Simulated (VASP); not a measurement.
# Cu (I4/mmm) in VASP: notebook, part 2 of 2

VASP 6.6.1. The steps go on from the part before.

**3. Single point, LDA (10.06 Å³/atom)**

File INCAR:

```
ALGO     = Normal         # electronic algorithm
EDIFF    = 1E-7           # SCF threshold, eV
ENCUT    = 520            # plane-wave cutoff, eV
GGA      = CA             # functional
ISIF     = 2              # what is computed and relaxed
ISMEAR   = 0              # smearing method
LASPH    = True           # aspherical terms in the spheres
LCHARG   = False          # write CHGCAR
LREAL    = False          # projectors in reciprocal space
LWAVE    = False          # write WAVECAR
NBANDS   = 12             # bands
NELM     = 100            # most SCF steps
PREC     = Accurate       # precision mode
SIGMA    = 0.15           # smearing width, eV
```

File KPOINTS:

```
k-points
0
Gamma
  24 24 24
```

File POSCAR:

```
Cu
1.0
   -1.3882596654      1.3882596654      1.3043095435
    1.3882596654     -1.3882596654      1.3043095435
    1.3882596654      1.3882596654     -1.3043095435
Cu
1
Direct
    0.0000000000      0.0000000000      0.0000000000
```

Potentials or basis: VASP PAW LDA potentials, release 64 (Cu).

Started as:

```console
cat potpaw_LDA.64/Cu/POTCAR > POTCAR
mpirun -np 1 vasp_std > vasp.out
```

OUTCAR:

```text
EDIFF = 1E-7
   ENCUT = 520
   GGA = CA
   ISIF = 2
   ISMEAR = 0
   LASPH = True
   LREAL = False
   NELM = 100
   PREC = Accurate

 ion  position               nearest neighbor table
   1  0.000  0.000  0.000-

  LATTYP: Found a body centered tetragonal cell.
 ALAT       =     2.7765193308
 C/A-ratio  =     0.9395285162

  Lattice vectors:

 A1 = (  -1.3882596654,   1.3882596654,   1.3043095435)
 A2 = (   1.3882596654,  -1.3882596654,   1.3043095435)
 A3 = (   1.3882596654,   1.3882596654,  -1.3043095435)

Analysis of symmetry for initial positions (statically):
=====================================================================
 Subroutine PRICEL returns:
 Original cell was already a primitive cell.

 Routine SETGRP: Setting up the symmetry group for a
 body centered tetragonal supercell.

 Subroutine GETGRP returns: Found 16 space group operations
 (whereof 16 operations were pure point group operations)
 out of a pool of 16 trial point group operations.

The static configuration has the point symmetry D_4h.

Analysis of symmetry for dynamics (positions and initial velocities):
=====================================================================
 Subroutine PRICEL returns:
 Original cell was already a primitive cell.

 Routine SETGRP: Setting up the symmetry group for a
 body centered tetragonal supercell.

 Subroutine GETGRP returns: Found 16 space group operations
 (whereof 16 operations were pure point group operations)
 out of a pool of 16 trial point group operations.

The dynamic configuration has the point symmetry D_4h.

 Subroutine INISYM returns: Found 16 space group operations
 (whereof 16 operations are pure point group operations),
 and found     1 'primitive' translations

----------------------------------------------------------------------------------------

                                     Primitive cell

  volume of cell :      10.0550

[... 112 lines left out ...]
   LHFCALC =     F    Hartree Fock is set to
   AEXX    =    0.0000 exact exchange contribution
   IVDW    =     0    specifies the selected vdW correction
   LEPSILON=     F    determine dielectric tensor
   LRPA    =     F    only Hartree local field effects (RPA)
 non-spin polarized calculation
 Gauss-broadening in eV      SIGMA  =   0.15
  energy-cutoff  :      520.00
  volume of cell :       10.06
 maximum number of plane-waves:       293
 NGX is ok and might be reduce to    18

 number of electron      10.9999999 magnetization

 Free energy of the ion-electron system (eV)
  ---------------------------------------------------
  ext. energy  EPLUGINS =         0.00000000
  ---------------------------------------------------
  free energy    TOTEN  =        -4.61548067 eV

  energy without entropy =       -4.61175172  energy(sigma->0) =       -4.61361620

 E-fermi :   9.5736     XC(G=0): -14.0722

 val. band max:        9.5512734044   @ k =   0.5000   0.2917   0.0833
 cond. band min:       9.5975356364   @ k =   0.5000   0.1250   0.0417
 fundamental gap:      0.0462622320
 Fermi energy:         9.5735820817

 k-point     1 :       0.0000    0.0000    0.0000
  band No.  band energies     occupation
      1      -1.0986      2.00000
      2       5.6225      2.00000
      3       5.9439      2.00000
      4       5.9439      2.00000
      5       6.9319      2.00000
      6       7.2760      2.00000
      7      35.5432      0.00000
      8      35.5432      0.00000
      9      37.3276      0.00000
     10      40.4868      0.00000
     11      40.8858      0.00000
     12      41.3847      0.00000
[... 331 lines left out ...]
 k-point    24 :       0.4583    0.0417   -0.0000
  band No.  band energies     occupation
      1       3.4987      2.00000
      2       4.7996      2.00000
      3       7.0496      2.00000
      4       7.3553      2.00000
      5       7.8497      2.00000
      6       9.0023      2.00000
      7      15.2241      0.00000
      8      27.3559      0.00000
      9      28.2346      0.00000
     10      32.9839      0.00000
     11      36.6843      0.00000
     12      45.3952      0.00000

 [... further k-points ...]

------------------------ aborting loop because EDIFF is reached ----------------------------------------

  FORCE on cell =-STRESS in cart. coord.  units (eV):
  Direction    XX          YY          ZZ          XY          YZ          ZX
  --------------------------------------------------------------------------------------
  -------------------------------------------------------------------------------------
  Total        1.2439943      1.2439943      1.2874632      0.0000000     -0.0000000      0.0000000
  in kB      198.2197378    198.2197378    205.1461377      0.0000000     -0.0000000      0.0000000
  external PRESSURE =     200.5285378 kB  Pullay stress =       0.0000000 kB

 VOLUME and BASIS-vectors are now :
 -----------------------------------------------------------------------------
  energy-cutoff  :      520.00
  volume of cell :       10.06
      direct lattice vectors                 reciprocal lattice vectors
    -1.388259665  1.388259665  1.304309544     0.000000000  0.360163169  0.383344584
     1.388259665 -1.388259665  1.304309544     0.360163169  0.000000000  0.383344584
     1.388259665  1.388259665 -1.304309544     0.360163169  0.360163169  0.000000000

 POSITION                                       TOTAL-FORCE (eV/Angst)
 -----------------------------------------------------------------------------------
      0.00000      0.00000      0.00000         0.000000     -0.000000     -0.000000
 -----------------------------------------------------------------------------------
    total drift:                                0.000000      0.000000      0.000000

  FREE ENERGIE OF THE ION-ELECTRON SYSTEM (eV)
  ---------------------------------------------------
  free  energy   TOTEN  =        -4.6154806694 eV

  energy  without entropy=       -4.6117517228  energy(sigma->0) =       -4.61361620
```

OSZICAR:

```text
N       E                     dE             d eps       ncg     rms          rms(c)
DAV:   1     0.410339348435E+02    0.41034E+02   -0.53615E+03 29244   0.164E+03
DAV:   2    -0.434925146299E+01   -0.45383E+02   -0.41932E+02 26452   0.212E+02
DAV:   3    -0.563268441419E+01   -0.12834E+01   -0.12774E+01 29300   0.399E+01
DAV:   4    -0.564002336528E+01   -0.73390E-02   -0.73379E-02 28736   0.267E+00
DAV:   5    -0.564008759822E+01   -0.64233E-04   -0.64231E-04 29380   0.252E-01    0.796E+00
DAV:   6    -0.490446013835E+01    0.73563E+00   -0.12497E+01 29668   0.726E+01    0.303E+00
DAV:   7    -0.463816855938E+01    0.26629E+00   -0.16932E+00 29996   0.266E+01    0.781E-01
DAV:   8    -0.461609910365E+01    0.22069E-01   -0.13923E-02 34860   0.125E+00    0.164E-01
DAV:   9    -0.461546633924E+01    0.63276E-03   -0.20685E-03 34988   0.770E-01    0.138E-02
DAV:  10    -0.461547983932E+01   -0.13500E-04   -0.19874E-05 27420   0.573E-02    0.359E-03
DAV:  11    -0.461548067162E+01   -0.83230E-06   -0.28271E-07 31080   0.954E-03    0.606E-04
DAV:  12    -0.461548066942E+01    0.22053E-08   -0.15477E-08 15852   0.189E-03
   1 F= -.46154807E+01 E0= -.46136162E+01  d E =-.372895E-02
```

Wall time 40 s (1 thread of Intel Xeon 6975P-C (Granite Rapids), shared host); peak memory 0.22 GiB.

What came out:

```
Free energy            : -4.6155 eV
Pressure               : 20.1 GPa
Band gap on the k mesh : zero (an odd number of electrons rules out a gap without spin polarisation)
```

Caveat: the cell stands under pressure.

**4. Single point, LDA (10.06 Å³/atom)**

File INCAR:

```
ALGO = Fast
EDIFF = 1E-7
ENCUT = 520
ISIF = 2
ISMEAR = 0
LASPH = T
LCHARG = T
LELF = T
LREAL = F
LVHAR = T
LWAVE = F
NBANDS = 12
NELM = 80
PREC = Accurate
SIGMA = 0.15
```

KPOINTS is that of step 3.

File POSCAR:

```
Cu
1.0
   -1.3606455960      1.3606455960      1.3577882403
    1.3606455960     -1.3606455960      1.3577882403
    1.3606455960      1.3606455960     -1.3577882403
Cu
1
Direct
    0.0000000000      0.0000000000      0.0000000000
```

Started as:

```console
cat potpaw_LDA.64/Cu/POTCAR > POTCAR
mpirun -np 1 vasp_std > vasp.out
```

Wall time 60 s (1 thread of Intel Xeon 6975P-C (Granite Rapids), shared host); peak memory 0.22 GiB.

The run converged. Its results:

```
Free energy            : -4.6159 eV
Pressure               : 20.0 GPa
Band gap on the k mesh : zero (an odd number of electrons rules out a gap without spin polarisation)
```

Levels at points of the mesh, in eV from the Fermi level:
```tsv
k point	band 3	band 4	band 5	band 6	band 7	band 8	band 9	band 10
(0.00, 0.00, 0.00)	-3.75	-3.75	-2.46	-2.45	26.61	26.61	26.67	31.54
(0.50, 0.00, 0.00)	-2.50	-2.30	-1.51	-1.03	5.25	18.78	19.46	23.41
(0.50, 0.50, 0.00)	-2.51	-2.31	-1.51	-1.05	5.22	18.84	19.53	23.46
(0.50, 0.50, 0.50)	-1.73	-1.73	-1.73	8.83	8.83	8.91	14.94	14.98
```

Caveat: the cell stands under pressure.

**5. Overview**

```tsv
cell	gap on the mesh (eV)	pressure (GPa)
a = 2.357 Å, angles 111.1, 111.1, 106.3°, 1 atom	none	20.9
a = 2.357 Å, angles 107.8, 107.8, 112.8°, 1 atom	none	20.1
a = 2.355 Å, angles 109.4, 109.4, 109.6°, 1 atom	none	20.0
```

Alike in all rows: task single point; level LDA; potentials or basis VASP PAW LDA potentials, release 64 (Cu); no spin polarisation; k mesh 24 × 24 × 24; cutoff (eV) 520; smearing gaussian 0.15 eV.

Caveats: the cell stands under pressure.

Total energies depend on the potentials used, so only differences within one code and one set of settings carry meaning.

The gap in the log of VASP goes by the Fermi energy; the results here count the filled bands.